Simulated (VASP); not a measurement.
# B (P6/mmm) in VASP: further runs

Runs on B. Level: r2SCAN. Tasks: single point.

Program: VASP 6.6.1. These are calculated values, not measurements. Logs are shortened: lines on timing, memory, paths and dates and some standing lists are left out, and cuts for length are marked.

### 1 The cell of the first run

It takes space group P6/mmm (No. 191, hexagonal). The conventional cell has a = 2.859 Å, b = 2.859 Å, c = 2.836 Å, α = 90.00°, β = 90.00°, γ = 120.00°. B (site symmetry 6/mmm) has 20 B at 2.18 to 2.86 Å within 2.9 Å. B (site symmetry -6m2) has 9 B at 1.65 to 2.18 Å within 2.2 Å.

### 2 Single point, r2SCAN

File POSCAR:

```
B
1.0
    2.8591632103      0.0000000000      0.0000000000
   -1.4295816051      2.4761079736      0.0000000000
    0.0000000000      0.0000000000      2.8356238873
B
3
Direct
    0.0000000000      0.0000000000      0.0000000000
    0.3333333333      0.6666666667      0.5000000000
    0.6666666667      0.3333333333      0.5000000000
```

File INCAR.step1:

```
  ALGO = Normal
  EDIFF = 1E-4
  ENCUT = 520
  GGA = PE
  ISMEAR = -1
  LASPH = T
  LCHARG = F
  LREAL = F
  LWAVE = T
  NBANDS = 12
  NELM = 100
  PREC = Accurate
  SIGMA = 0.1
```

File INCAR.step2:

```
  ALGO = Normal
  EDIFF = 1E-6
  ENCUT = 520
  ISIF = 2
  ISMEAR = -1
  ISTART = 1
  LASPH = T
  LCHARG = F
  LMIXTAU = T
  LREAL = F
  LWAVE = F
  METAGGA = R2SCAN
  NBANDS = 12
  NELM = 100
  PREC = Accurate
  SIGMA = 0.1
```

File KPOINTS:

```
k-points
0
Gamma
  11 11 15
```

Potentials or basis: VASP PAW PBE potentials, release 64 (B).

Launch:

```bash
> cat potpaw_PBE.64/B/POTCAR > POTCAR
> cp INCAR.step1 INCAR
> mpirun -np 1 vasp_std > vasp.out
> cp INCAR.step2 INCAR
> mpirun -np 1 vasp_std > vasp.out
```

OUTCAR:

```text
EDIFF = 1E-6
   ENCUT = 520
   ISIF = 2
   ISMEAR = -1
   ISTART = 1
   LASPH = T
   LREAL = F
   METAGGA = R2SCAN
   NELM = 100
   PREC = Accurate

 ion  position               nearest neighbor table
   1  0.000  0.000  0.000-
   2  0.333  0.667  0.500-   3 1.65   3 1.65   3 1.65
   3  0.667  0.333  0.500-   2 1.65   2 1.65   2 1.65

  LATTYP: Found a hexagonal cell.
 ALAT       =     2.8591632103
 C/A-ratio  =     0.9917670587

  Lattice vectors:

 A1 = (   2.8591632103,   0.0000000000,   0.0000000000)
 A2 = (  -1.4295816051,   2.4761079736,   0.0000000000)
 A3 = (   0.0000000000,   0.0000000000,   2.8356238873)

Analysis of symmetry for initial positions (statically):
=====================================================================
 Subroutine PRICEL returns:
 Original cell was already a primitive cell.

 Routine SETGRP: Setting up the symmetry group for a
 hexagonal supercell.

 Subroutine GETGRP returns: Found 24 space group operations
 (whereof 24 operations were pure point group operations)
 out of a pool of 24 trial point group operations.

The static configuration has the point symmetry D_6h.

Analysis of symmetry for dynamics (positions and initial velocities):
=====================================================================
 Subroutine PRICEL returns:
 Original cell was already a primitive cell.

 Routine SETGRP: Setting up the symmetry group for a
 hexagonal supercell.

 Subroutine GETGRP returns: Found 24 space group operations
 (whereof 24 operations were pure point group operations)
 out of a pool of 24 trial point group operations.

The dynamic configuration has the point symmetry D_6h.

 Subroutine INISYM returns: Found 24 space group operations
 (whereof 24 operations are pure point group operations),
 and found     1 'primitive' translations

----------------------------------------------------------------------------------------

                                     Primitive cell

  volume of cell :      20.0751

  direct lattice vectors                    reciprocal lattice vectors
     2.859163210  0.000000000  0.000000000     0.349752682  0.201929805  0.000000000
    -1.429581605  2.476107974  0.000000000     0.000000000  0.403859610  0.000000000
     0.000000000  0.000000000  2.835623887     0.000000000  0.000000000  0.352656078

  length of vectors
     2.859163210  2.859163210  2.835623887     0.403859610  0.403859610  0.352656078

  position of ions in fractional coordinates (direct lattice)
     0.000000000  0.000000000  0.000000000
     0.333333333  0.666666667  0.500000000
     0.666666667  0.333333333  0.500000000

  ion indices of the primitive-cell ions
   primitive index   ion index
                 1           1
                 2           2
                 3           3

----------------------------------------------------------------------------------------

 KPOINTS: k-points

Automatic generation of k-mesh.
 Grid dimensions read from file:
 generate k-points for:   11   11   15

 Generating k-lattice:

  Cartesian coordinates                     Fractional coordinates (reciprocal lattice)
     0.031795698  0.018357255  0.000000000     0.090909091  0.000000000  0.000000000
     0.000000000  0.036714510  0.000000000     0.000000000  0.090909091  0.000000000
     0.000000000  0.000000000  0.023510405     0.000000000  0.000000000  0.066666667

  Length of vectors
     0.036714510  0.036714510  0.023510405

  Shift w.r.t. Gamma in fractional coordinates (k-lattice)
     0.000000000  0.000000000  0.000000000

 Subroutine IBZKPT returns following result:
 ===========================================

 Found    128 irreducible k-points:

 Following reciprocal coordinates:
            Coordinates               Weight
  0.000000  0.000000  0.000000      1.000000
  0.090909  0.000000  0.000000      6.000000
  0.181818  0.000000  0.000000      6.000000
  0.272727  0.000000  0.000000      6.000000
  0.363636 -0.000000  0.000000      6.000000
  0.454545  0.000000  0.000000      6.000000
[... 16 lines left out ...]
  0.090909  0.090909  0.066667     12.000000
  0.181818  0.090909  0.066667     24.000000
 [... further k-points ...]
   k-points           NKPTS =    128   k-points in BZ     NKDIM =    128   number of bands    NBANDS=     12
   number of dos      NEDOS =    301   number of ions     NIONS =      3
   total plane-waves  NPLWV =  13824
   dimension x,y,z NGX =    24 NGY =   24 NGZ =   24
   dimension x,y,z NGXF=    48 NGYF=   48 NGZF=   48
   ions per type =               3
   NGX,Y,Z   is equivalent  to a cutoff of  13.95, 13.95, 14.07 a.u.
   NGXF,Y,Z  is equivalent  to a cutoff of  27.91, 27.91, 28.14 a.u.
 SYSTEM =  unknown system
   PREC   = accura    normal or accurate (medium, high low for compatibility)
   ISTART =      1    job   : 0-new  1-cont  2-samecut
   ICHARG =      0    charge: 1-file 2-atom 10-const
   ISPIN  =      1    spin polarized calculation?
   LNONCOLLINEAR =      F non collinear calculations
   LSORBIT =      F    spin-orbit coupling
   LASPH  =      T    aspherical Exc in radial PAW
   ENCUT  =  520.0 eV  38.22 Ry    6.18 a.u.   5.32  5.32  5.27*2*pi/ulx,y,z
   NELM   =    100;   NELMIN=  2; NELMDL=  0     # of ELM steps
   EDIFF  = 0.1E-05   stopping-criterion for ELM
   LREAL  =      F    real-space projection
   EDIFFG = 0.1E-04   stopping-criterion for IOM
   NSW    =      0    number of steps for IOM
   IBRION =     -1    ionic relax: 0-MD 1-quasi-New 2-CG
   NFREE  =      0    steps in history (QN), initial steepest desc. (CG)
   ISIF   =      2    stress and relaxation
   ISYM   =      2    0-nonsym 1-usesym 2-fastsym
   POTIM  = 0.5000    time-step for ionic-motion
   TEBEG  =    0.0;   TEEND  =   0.0 temperature during run
   PSTRESS=    0.0 pullay stress
   NELECT =       9.0000    total number of electrons
   NUPDOWN=      -1.0000    fix difference up-down
   EMIN   =  10.00;   EMAX   =-10.00  energy-range for DOS
   EFERMI =   0.00;   METHOD = LEGACY
   ISMEAR =    -1;   SIGMA  =   0.10  broadening in eV -4-tet -1-fermi 0-gaus
   EFERMI_NEDOS =   21; number of points for ismear=-14 and -15
   IALGO  =     38    algorithm
   IMIX   =      4    mixing-type and parameters
     AMIX     =   0.40;   BMIX     =  1.00
     AMIX_MAG =   1.60;   BMIX_MAG =  1.00
  volume/ion in A,a.u.               =       6.69        45.16
  Fermi-wavevector in a.u.,A,eV,Ry     =   1.252958  2.367748 21.359847  1.569904
  Thomas-Fermi vector in A             =   2.386834
   LORBIT       =      0    0 simple, 1 ext, 2 COOP (PROOUT), +10 PAW based schemes
   METAGGA = R2SCAN    functional components
   LHFCALC =     F    Hartree Fock is set to
   AEXX    =    0.0000 exact exchange contribution
   IVDW    =     0    specifies the selected vdW correction
   LEPSILON=     F    determine dielectric tensor
   LRPA    =     F    only Hartree local field effects (RPA)
 non-spin polarized calculation
  energy-cutoff  :      520.00
  volume of cell :       20.08
 maximum number of plane-waves:       556
 NGX is ok and might be reduce to    24
   NGX = 11   NGY = 11   NGZ = 11

 number of electron       9.0000000 magnetization

 Free energy of the ion-electron system (eV)
  ---------------------------------------------------
  ext. energy  EPLUGINS =         0.00000000
  ---------------------------------------------------
  free energy    TOTEN  =       -18.69489900 eV

  energy without entropy =      -18.68297084  energy(sigma->0) =      -18.68893492

 E-fermi :   8.2826     XC(G=0): -13.2030

 val. band max:        8.2366491554   @ k =   0.2727   0.2727   0.0667
 cond. band min:       8.3030315444   @ k =   0.1818   0.0909   0.4667
 fundamental gap:      0.0663823890
 Fermi energy:         8.2826179060

 k-point     1 :       0.0000    0.0000    0.0000
  band No.  band energies     occupation
      1      -9.8028      2.00000
      2       3.6329      2.00000
      3       7.1273      1.99998
      4       7.1273      1.99998
      5       9.2172      0.00017
      6       9.2172      0.00017
      7      10.4165      0.00000
      8      18.5595      0.00000
      9      18.7461      0.00000
     10      20.1648      0.00000
     11      21.6431      0.00000
     12      22.9464      0.00000

 k-point     2 :       0.0909    0.0000    0.0000
  band No.  band energies     occupation
      1      -9.6324      2.00000
      2       3.8337      2.00000
      3       5.6809      2.00000
      4       6.0986      2.00000
      5       9.8045      0.00000
      6      10.4789      0.00000
      7      10.5607      0.00000
      8      18.7939      0.00000
      9      19.4263      0.00000
     10      19.6564      0.00000
     11      21.0424      0.00000
     12      22.7920      0.00000

 k-point     3 :       0.1818    0.0000    0.0000
  band No.  band energies     occupation
      1      -9.1217      2.00000
      2       3.2423      2.00000
      3       4.4346      2.00000
      4       4.7243      2.00000
      5      10.0788      0.00000
      6      10.9953      0.00000
      7      12.4632      0.00000
      8      18.0804      0.00000
      9      18.7598      0.00000
     10      19.8341      0.00000
     11      20.8114      0.00000
     12      22.5974      0.00000
[... 286 lines left out ...]
 k-point    23 :       0.0909    0.0909    0.0667
  band No.  band energies     occupation
      1      -9.2212      2.00000
      2       3.6674      2.00000
      3       4.4201      2.00000
      4       4.5791      2.00000
      5      10.5734      0.00000
      6      11.5030      0.00000
      7      11.5572      0.00000
      8      18.3437      0.00000
      9      18.3820      0.00000
     10      20.4716      0.00000
     11      20.5010      0.00000
     12      22.7476      0.00000

 k-point    24 :       0.1818    0.0909    0.0667
  band No.  band energies     occupation
      1      -8.5417      2.00000
      2       2.0917      2.00000
      3       3.3233      2.00000
      4       4.4721      2.00000
      5      10.7982      0.00000
      6      12.0470      0.00000
      7      13.1743      0.00000
      8      16.2766      0.00000
      9      17.7686      0.00000
     10      19.4829      0.00000
     11      20.8639      0.00000
     12      23.7331      0.00000

 [... further k-points ...]

------------------------ aborting loop because EDIFF is reached ----------------------------------------

  FORCE on cell =-STRESS in cart. coord.  units (eV):
  Direction    XX          YY          ZZ          XY          YZ          ZX
  --------------------------------------------------------------------------------------
  -------------------------------------------------------------------------------------
  Total        0.0257716      0.0257716      0.0152685      0.0000000     -0.0000000      0.0000000
  in kB        2.0568101      2.0568101      1.2185690      0.0000000     -0.0000000      0.0000000
  external PRESSURE =       1.7773964 kB  Pullay stress =       0.0000000 kB

 VOLUME and BASIS-vectors are now :
 -----------------------------------------------------------------------------
  energy-cutoff  :      520.00
  volume of cell :       20.08
      direct lattice vectors                 reciprocal lattice vectors
     2.859163210  0.000000000  0.000000000     0.349752682  0.201929805  0.000000000
    -1.429581605  2.476107974  0.000000000     0.000000000  0.403859610  0.000000000
     0.000000000  0.000000000  2.835623887     0.000000000  0.000000000  0.352656078

 POSITION                                       TOTAL-FORCE (eV/Angst)
 -----------------------------------------------------------------------------------
      0.00000      0.00000      0.00000         0.000000      0.000000      0.000000
     -0.00000      1.65074      1.41781         0.000000      0.000000      0.000000
      1.42958      0.82537      1.41781        -0.000000      0.000000      0.000000
 -----------------------------------------------------------------------------------
    total drift:                                0.000000     -0.000000      0.000000

  FREE ENERGIE OF THE ION-ELECTRON SYSTEM (eV)
  ---------------------------------------------------
  free  energy   TOTEN  =       -18.6948990005 eV

  energy  without entropy=      -18.6829708438  energy(sigma->0) =      -18.68893492
```

Wall time 28 s (1 thread of Intel Xeon 6975P-C (Granite Rapids), shared host); peak memory 0.14 GiB.

Results:

- Free energy: -18.6949 eV
- Pressure: 0.2 GPa

Stress tensor (GPa, compression positive):
```
0.21 0.00 0.00
0.00 0.21 0.00
0.00 0.00 0.12
```

Caveat: the PAW data sets were made with another functional, which shifts forces and pressure a little.

### 3 Single point, r2SCAN (volume scaled by 0.88)

File POSCAR:

```
B
1.0
    2.7398902760      0.0000000000      0.0000000000
   -1.3699451380      2.3728145826      0.0000000000
    0.0000000000      0.0000000000      2.7173329202
B
3
Direct
    0.0000000000      0.0000000000      0.0000000000
    0.3333333333      0.6666666667      0.5000000000
    0.6666666667      0.3333333333      0.5000000000
```

File INCAR.step1:

```
SYSTEM = B
  PREC = Accurate
  ENCUT = 520
  ISMEAR = -1
  SIGMA = 0.1
  LREAL = .False.
  LASPH = .True.
  NELM = 80
  NBANDS = 12
  GGA = PE
  ALGO = Normal
  EDIFF = 1E-4
  LWAVE = .True.
  LCHARG = .False.
```

File INCAR.step2:

```
SYSTEM = B
  PREC = Accurate
  ENCUT = 520
  EDIFF = 1E-7
  ISMEAR = -1
  SIGMA = 0.1
  LREAL = .False.
  LASPH = .True.
  NELM = 80
  ALGO = Normal
  ISIF = 2
  LWAVE = .False.
  LCHARG = .False.
  METAGGA = R2SCAN
  LMIXTAU = .True.
  NBANDS = 12
  ISTART = 1
```

File KPOINTS:

```
Automatic mesh
0
Gamma
  14 14 12
  0 0 0
```

Potentials or basis: VASP PAW PBE potentials, release 64 (B).

Launch:

```bash
> cat potpaw_PBE.64/B/POTCAR > POTCAR
> cp INCAR.step1 INCAR
> mpirun -np 1 vasp_std > vasp.out
> cp INCAR.step2 INCAR
> mpirun -np 1 vasp_std > vasp.out
```

Run time: 39 s. Hardware: 1 thread of Intel Xeon 6975P-C (Granite Rapids), shared host; peak memory 0.13 GiB.

The run converged. Its results:

```yaml
Free_energy: -18.4375 eV
Pressure: 36.8 GPa
```

Stress tensor (GPa, compression positive):
```
44.21  0.00  0.00
 0.00 44.21  0.00
 0.00  0.00 22.05
```

Levels at points of the mesh, in eV from the Fermi level:
```tsv
k point	band 1	band 2	band 3	band 4	band 5	band 6	band 7	band 8	band 9
(0.00, 0.00, 0.00)	-19.42	-5.15	-1.20	-1.20	1.00	1.00	3.08	11.42	11.84
(0.50, 0.00, 0.00)	-14.17	-13.75	-6.41	1.16	1.64	2.40	6.03	7.00	8.65
(0.00, 0.00, 0.50)	-15.82	-14.24	-0.12	-0.12	4.68	4.68	7.33	7.33	9.56
(0.50, 0.00, 0.50)	-11.63	-9.57	-9.03	-7.17	-3.85	1.75	5.07	5.54	15.64
```

Caveat: the PAW data sets were made with another functional, which shifts forces and pressure a little.
